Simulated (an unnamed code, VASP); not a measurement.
One calculation of TiWN2, two programs

File INCAR:

```
SYSTEM = TiWN2
PREC = Accurate
ENCUT = 1330
EDIFF = 1E-6
ISMEAR = 0
SIGMA = 0.2
LREAL = .FALSE.
LASPH = .TRUE.
NELM = 120
ALGO = Normal
ISIF = 2
LWAVE = .FALSE.
LCHARG = .TRUE.
GGA = PE
LELF = .TRUE.
LVHAR = .TRUE.
NBANDS = 46
GGA_COMPAT = .FALSE.
```

File KPOINTS:

```
Automatic mesh
0
G
  8 4 4
  0 0 0
```

POSCAR

```
TiWN2
1.0
    2.8689499000      0.0000000000      0.0000000000
    0.0000000001      4.9691669911      0.0000000000
    0.0000000000      0.0000000000      5.6229639453
Ti W N
2 2 4
Direct
    0.0000000000      0.3333333333      0.5000000000
    0.5000000000      0.8333333333      0.5000000000
    0.0000000000      0.3333333333      0.0000000000
    0.5000000000      0.8333333333      0.0000000000
    0.5000000000      0.5000000000      0.7582345735
    0.0000000000      0.0000000000      0.7582345735
    0.5000000000      0.5000000000      0.2417654265
    0.0000000000      0.0000000000      0.2417654265
```

Input for the unnamed code:

```yaml
crystal:
  lattice:
    - [2.8689499, 0.0, 0.0]
    - [1.0e-10, 4.9691669911, 0.0]
    - [0.0, 0.0, 5.6229639453]
  atoms:
    - { symbol: Ti, position: [0.0, 0.3333333333, 0.5] }
    - { symbol: Ti, position: [0.5, 0.8333333333, 0.5] }
    - { symbol: W, position: [0.0, 0.3333333333, 0.0] }
    - { symbol: W, position: [0.5, 0.8333333333, 0.0] }
    - { symbol: "N", position: [0.5, 0.5, 0.7582345735] }
    - { symbol: "N", position: [0.0, 0.0, 0.7582345735] }
    - { symbol: "N", position: [0.5, 0.5, 0.2417654265] }
    - { symbol: "N", position: [0.0, 0.0, 0.2417654265] }
basis:
  ecutwfc: 420
kpoints:
  mp_grid: { grid: [8, 4, 4] }
hamiltonian:
  xc: pbe
scf:
  occupations: { method: gaussian, width: 0.2 }
  lower_state_search: "off"
output:
  forces: true
  stress: true
  eigenvalues: true
```

Alike in both runs: task single point; functional PBE; k mesh 8 × 4 × 4; occupations gaussian, width 0.2 eV; no spin polarisation.

|  | VASP | unnamed code |
| --- | --- | --- |
| version | VASP 6.6.1 | unnamed code |
| potentials or method | VASP PAW PBE potentials, release 64 (Ti_sv, W_sv, N_h), cutoff 1330 eV | scalar-relativistic, plane waves, PAW |
| valence electrons in the cell | 72 | 72 |

```tsv
	VASP	unnamed code	unnamed code less VASP
gap on the k mesh at the Fermi level (eV)	none	none	-
pressure (GPa)	1.1	0.0	-1.09
traceless stress, the component that is largest in VASP (GPa)	-0.11	-0.02	+0.089
rms of the force components (eV/Å)	0.030	0.006	-0.0238
```

Atom by atom the forces differ by 0.024 eV/Å (rms over components). A gap of «none» marks a metal or a gap that the smearing closes. The functional is the same, so the differences come from potentials, cutoffs and numerics.

Neither program's run includes spin-orbit coupling.

How long it took:

|  | unnamed code | VASP |
| --- | --- | --- |
| wall time | 12 s | not given |
| run on | 1 thread | 1 core |
| processor | Intel Xeon at 2.7 GHz | Intel Xeon Platinum 8488C (Sapphire Rapids) |
| launch command | `dft run input.yaml --threads 1 --pin off --max-ram 2560MiB --backend cpu --events-out ev --progress --plain --runs-dir out` | `mpirun -np 1 vasp_std > vasp.out` |

Each time is that of a single run on a host shared with other jobs, which can slow it. A run may also have computed things that aren't shown. The unnamed code was a development build.
